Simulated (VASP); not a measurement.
# Si: single point with PBE+D3(BJ)

Si, a slab with vacuum:

```
Si
1.0
     3.91600    0.00000    0.00000
    -1.95800    3.39136    0.00000
     0.00000    0.00000   28.00000
Si
2
Cartesian
  0.0000 2.2609 14.3570
  1.9580 1.1305 13.6430
```

```
Program             : VASP 6.6.1
Task                : single point
Functional          : PBE
Dispersion          : D3(BJ)
Potentials or basis : VASP PAW PBE potentials, release 64 (Si)
Cutoff              : 400 eV
k mesh              : 15 × 15 × 1
Occupations         : gaussian, width 0.1 eV
Spin                : no spin polarisation
```

- Largest force: 0.907 eV/Å
- Band gap on the k mesh: zero (filled and empty bands touch)
- Dispersion energy per atom: -0.184 eV

Forces on the atoms (eV/Å):
```
Si   0.000  0.000 -0.907
Si   0.000  0.000  0.907
```

Levels at points of the mesh, in eV from the Fermi level:
```csv
k point,band 1,band 2,band 3,band 4,band 5,band 6,band 7,band 8
"(0.00, 0.00, 0.00)",-10.37,-3.15,-0.55,-0.55,2.09,2.09,3.43,3.43
```

It took 6 min on 1 thread of Intel Xeon 8481C, with other jobs on the host, peak memory 0.41 GiB.
